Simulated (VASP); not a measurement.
# Si4C (P-43m) in VASP: single point with PBE

Aim: the single point of Si4C with PBE.

Program: VASP 6.6.1. These are calculated values, not measurements. Logs are shortened: lines on timing, memory, paths and dates and some standing lists are left out, and cuts for length are marked.

## (1) The cell of the first run

The structure is cubic, space group P-43m (No. 215). Conventional cell: a = 4.079 Å, b = 4.079 Å, c = 4.079 Å, α = 90.00°, β = 90.00°, γ = 90.00°. Within 2.5 Å of Si (site symmetry 3m) lie 1 C at 1.89 Å. C (site symmetry -43m) has 4 Si at 1.89 Å within 2.5 Å.

## (2) Single point, PBE

The input, INCAR:

```
SYSTEM = Si4C
PREC = Accurate
ENCUT = 600
EDIFF = 1E-6
ISMEAR = 0
SIGMA = 0.2
LREAL = .False.
LASPH = .True.
NELM = 120
ALGO = Normal
ISIF = 2
LWAVE = .False.
LCHARG = .True.
GGA = PE
LELF = .True.
LVHAR = .True.
NBANDS = 18
GGA_COMPAT = .False.
```

The input, KPOINTS:

```
regular mesh
0
Gamma
  4 4 4
  0 0 0
```

The input, POSCAR:

```
Si4C
1.0
    4.0793624735      0.0000000000      0.0000000000
    0.0000000000      4.0793624735      0.0000000000
    0.0000000000      0.0000000000      4.0793624735
Si C
4 1
Direct
    0.7318282838      0.2681717162      0.7318282838
    0.2681717162      0.7318282838      0.7318282838
    0.7318282838      0.7318282838      0.2681717162
    0.2681717162      0.2681717162      0.2681717162
    0.0000000000      0.0000000000      0.0000000000
```

Potentials or basis: VASP PAW PBE potentials, release 64 (Si, C).

Run with:

```sh
$ cat potpaw_PBE.64/Si/POTCAR potpaw_PBE.64/C/POTCAR > POTCAR
$ mpirun -np 1 vasp_std > vasp.out
```

OUTCAR:

```text
SYSTEM = Si4C
   PREC = Accurate
   ENCUT = 600
   EDIFF = 1E-6
   ISMEAR = 0
   LREAL = .False.
   LASPH = .True.
   NELM = 120
   ISIF = 2
   GGA = PE

 ion  position               nearest neighbor table
   1  0.732  0.268  0.732-   5 1.89   3 2.67   4 2.67   2 2.67   2 2.89   4 2.89   3 2.89   4 2.89
                             2 2.89   3 2.89   3 3.09   4 3.09   2 3.09
   2  0.268  0.732  0.732-   5 1.89   3 2.67   4 2.67   1 2.67   1 2.89   4 2.89   3 2.89   4 2.89
                             1 2.89   3 2.89   3 3.09   4 3.09   1 3.09
   3  0.732  0.732  0.268-   5 1.89   2 2.67   4 2.67   1 2.67   2 2.89   4 2.89   1 2.89   4 2.89
                             1 2.89   2 2.89   4 3.09   2 3.09   1 3.09
   4  0.268  0.268  0.268-   5 1.89   2 2.67   3 2.67   1 2.67   1 2.89   2 2.89   2 2.89   3 2.89
                             1 2.89   3 2.89   2 3.09   1 3.09   3 3.09
   5  0.000  0.000  0.000-   1 1.89   2 1.89   3 1.89   4 1.89

  LATTYP: Found a simple cubic cell.
 ALAT       =     4.0793624735

  Lattice vectors:

 A1 = (   4.0793624735,   0.0000000000,   0.0000000000)
 A2 = (   0.0000000000,   4.0793624735,   0.0000000000)
 A3 = (   0.0000000000,   0.0000000000,   4.0793624735)

Analysis of symmetry for initial positions (statically):
=====================================================================
 Subroutine PRICEL returns:
 Original cell was already a primitive cell.

 Routine SETGRP: Setting up the symmetry group for a
 simple cubic supercell.

 Subroutine GETGRP returns: Found 24 space group operations
 (whereof 24 operations were pure point group operations)
 out of a pool of 48 trial point group operations.

The static configuration has the point symmetry T_d .

Analysis of symmetry for dynamics (positions and initial velocities):
=====================================================================
 Subroutine PRICEL returns:
 Original cell was already a primitive cell.

 Routine SETGRP: Setting up the symmetry group for a
 simple cubic supercell.

 Subroutine GETGRP returns: Found 24 space group operations
 (whereof 24 operations were pure point group operations)
 out of a pool of 48 trial point group operations.

The dynamic configuration has the point symmetry T_d .

 Subroutine INISYM returns: Found 24 space group operations
 (whereof 24 operations are pure point group operations),
 and found     1 'primitive' translations

----------------------------------------------------------------------------------------

[... 87 lines left out ...]
   IBRION =     -1    ionic relax: 0-MD 1-quasi-New 2-CG
   NFREE  =      0    steps in history (QN), initial steepest desc. (CG)
   ISIF   =      2    stress and relaxation
   ISYM   =      2    0-nonsym 1-usesym 2-fastsym
   POTIM  = 0.5000    time-step for ionic-motion
   TEBEG  =    0.0;   TEEND  =   0.0 temperature during run
   PSTRESS=    0.0 pullay stress
   NELECT =      20.0000    total number of electrons
   NUPDOWN=      -1.0000    fix difference up-down
   EMIN   =  10.00;   EMAX   =-10.00  energy-range for DOS
   EFERMI =   0.00;   METHOD = LEGACY
   ISMEAR =     0;   SIGMA  =   0.20  broadening in eV -4-tet -1-fermi 0-gaus
   EFERMI_NEDOS =   21; number of points for ismear=-14 and -15
   IALGO  =     38    algorithm
   IMIX   =      4    mixing-type and parameters
     AMIX     =   0.40;   BMIX     =  1.00
     AMIX_MAG =   1.60;   BMIX_MAG =  1.00
  volume/ion in A,a.u.               =      13.58        91.62
  Fermi-wavevector in a.u.,A,eV,Ry     =   1.089329  2.058534 16.145196  1.186638
  Thomas-Fermi vector in A             =   2.225530
   LORBIT       =      0    0 simple, 1 ext, 2 COOP (PROOUT), +10 PAW based schemes
   GGA     = PE    functional components
   LHFCALC =     F    Hartree Fock is set to
   AEXX    =    0.0000 exact exchange contribution
   IVDW    =     0    specifies the selected vdW correction
   LEPSILON=     F    determine dielectric tensor
   LRPA    =     F    only Hartree local field effects (RPA)
 non-spin polarized calculation
 Gauss-broadening in eV      SIGMA  =   0.20
  energy-cutoff  :      600.00
  volume of cell :       67.89
 maximum number of plane-waves:      2301
 NGX is ok and might be reduce to    36

 number of electron      20.0000001 magnetization

 Free energy of the ion-electron system (eV)
  ---------------------------------------------------
  ext. energy  EPLUGINS =         0.00000000
  ---------------------------------------------------
  free energy    TOTEN  =       -27.10629035 eV

  energy without entropy =      -27.03841718  energy(sigma->0) =      -27.07235376

 E-fermi :   9.0576     XC(G=0): -11.0502

 val. band max:        8.9838415785   @ k =   0.2500   0.0000   0.0000
 cond. band min:       9.1123468321   @ k =   0.5000   0.2500   0.2500
 fundamental gap:      0.1285052536
 Fermi energy:         9.0576453522

 k-point     1 :       0.0000    0.0000    0.0000
  band No.  band energies     occupation
      1      -6.0487      2.00000
      2      -0.3159      2.00000
      3       2.3935      2.00000
      4       2.3935      2.00000
      5       2.3935      2.00000
      6       4.3097      2.00000
[... 187 lines left out ...]
      5       1.0456      2.00000
      6       2.2526      2.00000
[... 10 lines left out ...]
     17      16.2936      0.00000
     18      16.6981      0.00000

------------------------ aborting loop because EDIFF is reached ----------------------------------------

  FORCE on cell =-STRESS in cart. coord.  units (eV):
  Direction    XX          YY          ZZ          XY          YZ          ZX
  --------------------------------------------------------------------------------------
  -------------------------------------------------------------------------------------
  Total       -0.0240177     -0.0240177     -0.0240177      0.0000000     -0.0000000      0.0000000
  in kB       -0.5668466     -0.5668466     -0.5668466      0.0000000     -0.0000000      0.0000000
  external PRESSURE =      -0.5668466 kB  Pullay stress =       0.0000000 kB

 VOLUME and BASIS-vectors are now :
 -----------------------------------------------------------------------------
  energy-cutoff  :      600.00
  volume of cell :       67.89
      direct lattice vectors                 reciprocal lattice vectors
     4.079362473  0.000000000  0.000000000     0.245136343  0.000000000  0.000000000
     0.000000000  4.079362473  0.000000000     0.000000000  0.245136343  0.000000000
     0.000000000  0.000000000  4.079362473     0.000000000  0.000000000  0.245136343

 POSITION                                       TOTAL-FORCE (eV/Angst)
 -----------------------------------------------------------------------------------
      2.98539      1.09397      2.98539         0.011873     -0.011873      0.011873
      1.09397      2.98539      2.98539        -0.011873      0.011873      0.011873
      2.98539      2.98539      1.09397         0.011873      0.011873     -0.011873
      1.09397      1.09397      1.09397        -0.011873     -0.011873     -0.011873
      0.00000      0.00000      0.00000        -0.000000      0.000000      0.000000
 -----------------------------------------------------------------------------------
    total drift:                                0.000000      0.000000     -0.000000

  FREE ENERGIE OF THE ION-ELECTRON SYSTEM (eV)
  ---------------------------------------------------
  free  energy   TOTEN  =       -27.1062903460 eV

  energy  without entropy=      -27.0384171768  energy(sigma->0) =      -27.07235376
```

OSZICAR:

```text
N       E                     dE             d eps       ncg     rms          rms(c)
DAV:   1     0.354573521629E+02    0.35457E+02   -0.93082E+03   360   0.109E+03
DAV:   2    -0.262591105139E+02   -0.61716E+02   -0.59762E+02   468   0.144E+02
DAV:   3    -0.294806701039E+02   -0.32216E+01   -0.31786E+01   448   0.306E+01
DAV:   4    -0.295163095830E+02   -0.35639E-01   -0.35602E-01   476   0.377E+00
DAV:   5    -0.295165719153E+02   -0.26233E-03   -0.26231E-03   450   0.333E-01    0.996E+00
DAV:   6    -0.270647321914E+02    0.24518E+01   -0.81742E+00   416   0.186E+01    0.422E+00
DAV:   7    -0.271287876702E+02   -0.64055E-01   -0.15619E+00   394   0.692E+00    0.252E+00
DAV:   8    -0.271129245344E+02    0.15863E-01   -0.12816E-01   408   0.199E+00    0.775E-01
DAV:   9    -0.271065605749E+02    0.63640E-02   -0.24283E-02   488   0.104E+00    0.155E-01
DAV:  10    -0.271063633195E+02    0.19726E-03   -0.37740E-03   478   0.454E-01    0.887E-02
DAV:  11    -0.271062855156E+02    0.77804E-04   -0.53387E-04   436   0.163E-01    0.459E-02
DAV:  12    -0.271062895846E+02   -0.40690E-05   -0.11334E-04   406   0.589E-02    0.199E-02
DAV:  13    -0.271062903460E+02   -0.76134E-06   -0.78042E-06   440   0.157E-02
   1 F= -.27106290E+02 E0= -.27072354E+02  d E =-.678732E-01
```

stdout:

```text
POSCAR found type information on POSCAR SiC
 POSCAR found :  2 types and       5 ions
 scaLAPACK will be used
 LDA part: xc-table for (Slater+PW92), standard interpolation
 POSCAR, INCAR and KPOINTS ok, starting setup
 FFT: planning ... GRIDC
 FFT: planning ... GRID_SOFT
 FFT: planning ... GRID
 WAVECAR not read
 entering main loop
```

Wall time 15 s (1 thread of Intel Xeon 8481C, shared host); peak memory 0.2 GiB.

Results:

```yaml
Free_energy: -27.1063 eV
Pressure: -0.1 GPa
Largest_force: 0.021 eV/Å
Band_gap_on_the_k_mesh: zero (bands 10 and 11 overlap by 1.97 eV)
```

Forces on the atoms (eV/Å):
```
Si   0.012 -0.012  0.012
Si  -0.012  0.012  0.012
Si   0.012  0.012 -0.012
Si  -0.012 -0.012 -0.012
C    0.000  0.000  0.000
```

Levels at points of the mesh, in eV from the Fermi level:
| k point | band 6 | band 7 | band 8 | band 9 | band 10 | band 11 | band 12 | band 13 | band 14 | band 15 |
| --- | --- | --- | --- | --- | --- | --- | --- | --- | --- | --- |
| (0.00, 0.00, 0.00) | -4.75 | -4.75 | -0.98 | -0.98 | -0.98 | 0.41 | 2.77 | 2.77 | 2.77 | 4.45 |
| (0.50, 0.00, 0.00) | -5.18 | -3.04 | -2.48 | -2.48 | -2.28 | 1.23 | 2.22 | 2.22 | 3.84 | 4.04 |
| (0.50, 0.50, 0.00) | -3.06 | -2.91 | -2.91 | -1.54 | -1.01 | -0.34 | -0.34 | 2.90 | 2.90 | 5.78 |
| (0.50, 0.50, 0.50) | -6.81 | -6.81 | -6.81 | 1.63 | 1.63 | 1.63 | 6.68 | 6.68 | 7.14 | 7.24 |

Caveat: the k points lie up to 0.39 Å⁻¹ apart, too coarse for converged energies and pressures of a metal.

The gap in the log of VASP goes by the Fermi energy; the results here count the filled bands.